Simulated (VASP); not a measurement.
Write the native input for VASP 6.6.1 that does the following.

- Task: relaxation of cell and atoms
- Functional: PBE
- Potentials or basis: VASP PAW PBE potentials, release 64 (Mg)
- Cutoff: 600 eV
- k mesh: 12 × 12 × 8
- Occupations: gaussian, width 0.1 eV
- Spin: no spin polarisation
- Dipole correction: no
- Further INCAR settings: ALGO = Normal; EDIFF = 1e-06; IBRION = 2; EDIFFG = -0.002; NSW = 100; ISIF = 3

The structure of Mg lies in POSCAR:

```
Mg
1.0
    3.2093000000      0.0000000000      0.0000000000
   -1.6046500000      2.7793353300      0.0000000000
    0.0000000000      0.0000000000      5.2103000000
Mg
2
Direct
    0.3333333300      0.6666666700      0.2500000000
    0.6666666700      0.3333333300      0.7500000000
```

These files were run (other wordings do the same):

INCAR

```
ALGO     = Normal         # electronic algorithm
EDIFF    = 1E-6           # SCF threshold, eV
EDIFFG   = -0.002         # ionic threshold
ENCUT    = 600            # plane-wave cutoff, eV
GGA      = PE             # functional
IBRION   = 2              # ionic algorithm
ISIF     = 3              # what is computed and relaxed
ISMEAR   = 0              # smearing method
LASPH    = True           # aspherical terms in the spheres
LCHARG   = False          # write CHGCAR
LREAL    = False          # projectors in reciprocal space
LWAVE    = False          # write WAVECAR
NELM     = 100            # most SCF steps
NSW      = 100            # ionic steps
PREC     = Accurate       # precision mode
SIGMA    = 0.1            # smearing width, eV
```

KPOINTS

```
k-points
0
Gamma
  12 12 8
```

Potentials or basis: VASP PAW PBE potentials, release 64 (Mg).

The run is started by

```sh
$ cat potpaw_PBE.64/Mg/POTCAR > POTCAR
$ mpirun -np 1 vasp_std > vasp.out
```

Results of the run:

| Item | Value |
| --- | --- |
| Relaxed volume | 22.85 Å³/atom |
| Relaxed cell | a = 3.211 Å, b = 3.211 Å, c = 5.119 Å, α = 90.00°, β = 90.00°, γ = 120.00° |
| Space group after relaxing (to 0.1 Å) | P6_3/mmc (No. 194) |
| Energy gained by relaxing | 1.6 meV/atom |
| Ionic steps | 6 |
| Pressure after relaxing | 0.0 GPa |
| Band gap on the k mesh | zero (bands 2 and 3 overlap by 2.02 eV) |

It took 2.4 min on 1 thread of Intel Xeon 8481C (shared host), peak memory 0.2 GiB.
